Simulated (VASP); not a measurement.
Crystal: CsRe3.

```xyz
4
Lattice="4.4057 0.0000 0.0000 0.0000 4.4057 0.0000 0.0000 0.0000 4.3604" Properties=species:S:1:pos:R:3 pbc="T T T"
Cs    0.0000    0.0000    0.0000
Re    0.0000    2.2028    2.1802
Re    2.2028    0.0000    2.1802
Re    2.2028    2.2028    0.0000
```

| Quantity | Value |
| --- | --- |
| Program | VASP 6.6.1 |
| Task | relaxation of cell and atoms |
| Functional | PBE |
| Potentials or basis | VASP PAW PBE potentials, release 64 (Cs_sv, Re) |
| Cutoff | 600 eV |
| k mesh | 4 × 4 × 4 |
| Occupations | gaussian, width 0.1 eV |
| Spin | no spin polarisation |

At the start: pressure -17.2 GPa; volume 21.16 Å³/atom.

Where does the relaxation end?

Over 23 steps the energy falls by 641.2 meV/atom and the volume is 18.06 Å³/atom (-14.7 %); space group Pm-3m (No. 221, to 0.1 Å) before, P4/mmm (No. 123, to 0.1 Å).

Step by step:
| step | energy change (eV) | largest force (eV/Å) | pressure (GPa) | volume (Å³) |
| --- | --- | --- | --- | --- |
| 1 | 0.0000 | 0.0000 | -17.17 | 84.64 |
| 2 | 0.8394 | 0.0000 | 51.90 | 59.78 |
| 3 | -0.8069 | 0.0000 | -1.19 | 72.63 |
| 4 | -0.8087 | 0.0000 | -0.34 | 72.25 |
| 5 | -0.8089 | 0.0000 | 0.22 | 72.02 |
| 6 | -0.8105 | 0.0000 | 0.24 | 72.02 |
| 7 | -0.8185 | 0.0000 | 0.34 | 72.01 |
| 8 | -0.8476 | 0.0000 | 0.81 | 71.97 |
| 9 | -0.9568 | 0.0000 | 2.32 | 71.77 |
| 10 | -1.4505 | 0.0000 | 5.67 | 70.82 |
| 11 | -2.2073 | 0.0000 | 19.25 | 66.64 |
| 12 | -2.3844 | 0.0000 | 12.69 | 67.94 |
| 13 | -2.3683 | 0.0000 | 14.38 | 67.58 |
| 14 | -2.3510 | 0.0000 | 15.20 | 67.39 |
| 15 | -2.3766 | 0.0000 | 14.13 | 67.67 |
| 16 | -2.4431 | 0.0000 | 11.05 | 68.51 |
| 17 | -2.5307 | 0.0000 | 5.48 | 70.23 |
| 18 | -2.5454 | 0.0000 | -3.63 | 73.74 |
| 19 | -2.5633 | 0.0000 | -0.15 | 72.27 |
| 20 | -2.5634 | 0.0000 | 0.07 | 72.17 |
| 21 | -2.5636 | 0.0000 | 0.09 | 72.18 |
| 22 | -2.5641 | 0.0000 | 0.09 | 72.19 |
| 23 | -2.5647 | 0.0000 | 0.10 | 72.22 |

Final structure:
```
Cs Re
1.0
     4.89134    0.00000    0.00000
     0.00000    4.89134    0.00000
     0.00000    0.00000    3.01859
Cs Re
1 3
Direct
  0.00000 0.00000 0.00000
  0.00000 0.50000 0.50000
  0.50000 0.00000 0.50000
  0.50000 0.50000 0.00000
```

Caveat: the k points lie up to 0.52 Å⁻¹ apart in the final cell, too coarse for converged energies and pressures of a metal; a cell axis changed by over 15 % at a fixed basis, so the end point is rough.

Run time: the PBE cell relaxation behind this (4 atoms in its input) took 23 min (wall time) on one MPI rank of Intel Xeon 8259CL. Command: `mpirun -np 1 vasp_std > vasp.out`. The host was shared, so the time is rough.
